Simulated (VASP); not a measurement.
A run of VASP 6.6.1:

File INCAR:

```
SYSTEM = TiSO
PREC     = Accurate       ! precision mode
ENCUT    = 520            ! plane-wave cutoff, eV
EDIFF    = 1E-6           ! SCF threshold, eV
ISMEAR   = -1             ! smearing method
SIGMA    = 0.05           ! smearing width, eV
LREAL    = .FALSE.        ! projectors in reciprocal space
LASPH    = .TRUE.         ! aspherical terms in the spheres
NELM     = 120            ! most SCF steps
ALGO     = Normal         ! electronic algorithm
ISIF     = 2              ! what is computed and relaxed
LWAVE    = .FALSE.        ! write WAVECAR
LCHARG   = .FALSE.        ! write CHGCAR
LDIPOL   = .TRUE.       
IDIPOL   = 3            
DIPOL    = 0.5 0.5 0.305
GGA      = PS             ! functional
NBANDS   = 19             ! bands
GGA_COMPAT= .FALSE.      
NELMDL   = -8
```

File KPOINTS:

```
Automatic mesh
0
G
  6 6 1
  0 0 0
```

POSCAR

```
TiSO
1.0
    3.1667696418      0.0000000000      0.0000000000
   -1.5833848209      2.7425029577      0.0000000000
    0.0000000000      0.0000000000     29.5360470112
Ti O S
1 1 1
Direct
    0.0000000000      0.0000000000      0.3136102055
    0.3333333333      0.6666666667      0.3402049802
    0.6666666667      0.3333333333      0.2603220375
```

Potentials or basis: VASP PAW PBE potentials, release 64 (Ti_sv, O, S).

The run is started by

```sh
$ cat potpaw_PBE.64/Ti_sv/POTCAR potpaw_PBE.64/O/POTCAR potpaw_PBE.64/S/POTCAR > POTCAR
$ mpirun -np 1 vasp_std > vasp.out
```

Hardware: 1 thread of Intel Xeon 8481C, with other jobs on the host.

Question: How long does it take, and how much memory?

Answer: Wall time 2.2 min on 1 thread of Intel Xeon 8481C, on a shared host, peak memory 0.36 GiB. Counts: scf iterations 29, k points 7.
